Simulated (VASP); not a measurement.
A run of VASP 6.6.1 is set up as follows.

The input INCAR:

```
SYSTEM = Be3Te2O
ALGO = Normal ; EDIFF = 1E-6
ENCUT = 520 ; GGA = PE
ISIF = 2 ; ISMEAR = 0
LASPH = .TRUE. ; LCHARG = .TRUE.
LELF = .TRUE. ; LREAL = .FALSE.
LVHAR = .TRUE. ; LWAVE = .FALSE.
NBANDS = 21 ; NELM = 60
PREC = Accurate ; SIGMA = 0.02
```

KPOINTS

```
k-points
0
G
  6 6 8
  0 0 0
```

File POSCAR:

```
Be3Te2O
1.0
    3.1109486967     -5.4477948606      0.0097871900
    3.1109486967      5.4477948606      0.0097871900
   -2.2304884316      0.0000000000      3.4825602849
Be Te O
3 2 1
Direct
    0.9216635463      0.6700096221      0.7563815041
    0.6700096221      0.9216635463      0.7563815041
    0.2159907607      0.2159907607      0.9045445663
    0.6779966571      0.3461903750      0.0137641320
    0.3461903750      0.6779966571      0.0137641320
    0.9481853809      0.9481853809      0.8362559622
```

Potentials or basis: VASP PAW PBE potentials, release 64 (Be, Te, O).

Command:

```sh
$ cat potpaw_PBE.64/Be/POTCAR potpaw_PBE.64/Te/POTCAR potpaw_PBE.64/O/POTCAR > POTCAR
$ mpirun -np 1 vasp_std > vasp.out
```

Predict the largest force.

0.020 eV/Å.

What does it give for the band gap on the k mesh?

2.12 eV (least direct gap 2.17 eV).

Forces in eV/Å, atoms in the order of the input:
```
Be  -0.011 -0.017 -0.002
Be  -0.011  0.017 -0.002
Be  -0.001  0.000  0.001
Te   0.004 -0.004  0.002
Te   0.004  0.004  0.002
O    0.016  0.000 -0.001
```

Caveat: spin-orbit coupling is left out, which moves the levels of the heavy elements. A k mesh can miss the band edges.

Timing: the PBE single point behind this (6 atoms in its input) took 6.2 min of wall time on one MPI rank of AMD EPYC 7R13. The host was shared with other jobs.
